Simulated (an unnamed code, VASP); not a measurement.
# Fe2O3 in VASP and in the unnamed code

```
Fe O
1.0
     2.51900    1.45435    4.59067
    -2.51900    1.45435    4.59067
     0.00000   -2.90869    4.59067
Fe O
4 6
Direct
  0.35533 0.35533 0.35533
  0.14467 0.14467 0.14467
  0.64467 0.64467 0.64467
  0.85533 0.85533 0.85533
  0.55557 0.94443 0.25000
  0.25000 0.55557 0.94443
  0.94443 0.25000 0.55557
  0.44443 0.05557 0.75000
  0.75000 0.44443 0.05557
  0.05557 0.75000 0.44443
```

Alike in both runs: functional PBE; k mesh 4 × 4 × 4; occupations gaussian, width 0.05 eV; collinear spin; Hubbard terms Fe d U = 4.0 eV.

The unnamed code relaxed the structure, and its values are those at the end. VASP's run is a single point on that final structure, the one shown.

```csv
,VASP,unnamed code
version,VASP 6.6.1,unnamed code
potentials or method,"VASP PAW PBE potentials, release 64 (Fe, O)","scalar-relativistic, plane waves, PAW"
plane-wave cutoff (eV),600,420
valence electrons in the cell,68,100
```

VASP gave:

```
gap on the k mesh at the Fermi level (eV)                     : 2.21
least direct gap on the mesh (eV)                             : 2.26
pressure (GPa)                                                : 3.7
rms of the force components (eV/Å)                            : 0.056
net moment per atom (μB)                                      : 0.00
size of the moment on the site where the two differ most (μB) : 4.16
```

**Question.** What did the unnamed code give for the same quantities?

**Answer.** gap on the k mesh at the Fermi level (eV): 2.12; least direct gap on the mesh (eV): 2.17; pressure (GPa): 7.9; rms of the force components (eV/Å): 0.002; net moment per atom (μB): 0.00; size of the moment on the site where the two differ most (μB): 3.78.

Site moments also hang on the region over which each program counts them. The programs project onto different local orbitals, so the same U acts differently, and such runs can settle in different states. VASP's potentials hold 68 valence electrons a cell and the unnamed code's 100, so a difference there can come from the potentials and not from the codes. The unnamed code's warnings: stress scf threshold loose.

Cost of the runs:

- unnamed code: 15 s of wall time on 4 threads of an Arm Neoverse V1, started by `dft run input.yaml --threads 4 --pin off --max-ram 10240MiB --backend cpu --events-out ev --progress --plain --runs-dir out`.

Each time is that of a single run on a host shared with other jobs, which can slow it. The unnamed code's time covers its whole relaxation, of 2 steps. The unnamed code was a development build. These times show the scale of the cost.
